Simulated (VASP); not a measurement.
Wanted: the native input for a VASP 6.6.1 run.

| Property | Result |
| --- | --- |
| Task | relaxation of cell and atoms |
| Functional | PBE |
| Potentials or basis | VASP PAW PBE potentials, release 64 (B_h, F_h) |
| Cutoff | 1350 eV |
| k mesh | 8 × 8 × 2 |
| Occupations | gaussian, width 0.1 eV |
| Spin | no spin polarisation |
| Dipole correction | no |
| Further INCAR settings | ALGO = Normal; EDIFF = 1e-07; IBRION = 2; EDIFFG = -0.04; NSW = 90; ISIF = 3 |

The structure of B4F lies in POSCAR:

```
B4F
1.0
    1.8462825100     -1.3051873300      0.0000000000
    1.8462825100      1.3051873300      0.0000000000
   -0.7364608900      0.0000000000      8.2807131800
B F
4 1
Direct
    0.6130560000      0.6130560000      0.8219469800
    0.1987099900      0.1987099900      0.6059489800
    0.8012900100      0.8012900100      0.3940510200
    0.3869440000      0.3869440000      0.1780530200
    0.0000000000      0.0000000000      0.0000000000
```

The cell was generated, and may not be a known phase.

The input as run:

INCAR

```
PREC = Accurate
ENCUT = 1350
EDIFF = 1E-7
ISMEAR = 0
SIGMA = 0.1
LREAL = False
LASPH = True
NELM = 120
ALGO = Normal
ISIF = 3
LWAVE = False
LCHARG = False
GGA = PE
IBRION = 2
NSW = 90
EDIFFG = -0.04
GGA_COMPAT = False
NELMIN = 4
```

KPOINTS

```
Automatic mesh
0
Gamma
  8 8 2
```

Potentials or basis: VASP PAW PBE potentials, release 64 (B_h, F_h).

The run is started by

```sh
$ cat potpaw_PBE.64/B_h/POTCAR potpaw_PBE.64/F_h/POTCAR > POTCAR
$ mpirun -np 1 vasp_std > vasp.out
```

Results of the run:

The relaxed volume is 7.95 Å³/atom. The relaxed cell is a = 2.580 Å, b = 2.580 Å, c = 7.877 Å, α = 119.26°, β = 119.26°, γ = 72.08°. The space group after relaxing (to 0.1 Å) is C2/m (No. 12). The energy gained by relaxing is 1557.3 meV/atom, the ionic steps are 31 and the pressure after relaxing is 0.4 GPa. The largest force after relaxing is 0.038 eV/Å. The band gap on the k mesh is zero (an odd number of electrons rules out a gap without spin polarisation).

Caveat: the k points lie up to 0.43 Å⁻¹ apart in the final cell, too coarse for converged energies and pressures of a metal; an odd number of electrons without spin polarisation forces a metal; a magnetic or distorted state may lie lower.

Run time: 29 min on 1 thread of Intel(R) Xeon(R) Platinum 8259CL CPU @ 2.50GHz (Skylake/Cascade Lake), with other jobs on the host, peak memory 0.32 GiB.
